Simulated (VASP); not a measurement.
Cu, 1 atom in the cell. Symmetry: Fm-3m, No. 225, cubic system. Conventional cell: a = 3.563 Å, b = 3.563 Å, c = 3.563 Å, α = 90.00°, β = 90.00°, γ = 90.00°. Within 3.3 Å of Cu (site symmetry m-3m) lie 12 Cu at 2.52 Å. 

- Program: VASP 6.6.1
- Task: single point
- Functional: PBEsol
- Dispersion: D4
- Potentials or basis: VASP PAW PBE potentials, release 64 (Cu)
- Cutoff: 520 eV
- k mesh: 20 × 20 × 20
- Occupations: gaussian, width 0.1 eV
- Spin: no spin polarisation
- Dipole correction: no
- Further INCAR settings: ALGO = Normal; EDIFF = 1e-06; NBANDS = 12

Potentials or basis: VASP PAW PBE potentials, release 64 (Cu).

Launch:

```sh
$ cat potpaw_PBE.64/Cu/POTCAR > POTCAR
$ mpirun -np 1 vasp_std > vasp.out
```

Hardware: 1 thread of Intel(R) Xeon(R) Platinum 8259CL CPU @ 2.50GHz (Skylake/Cascade Lake) (shared host).

**Question.** Estimate the wall time of this run.

**Answer.** Wall time 62 s on 1 thread of Intel(R) Xeon(R) Platinum 8259CL CPU @ 2.50GHz (Skylake/Cascade Lake), on a shared host, peak memory 0.15 GiB. Counts: scf iterations 12, k points 256.
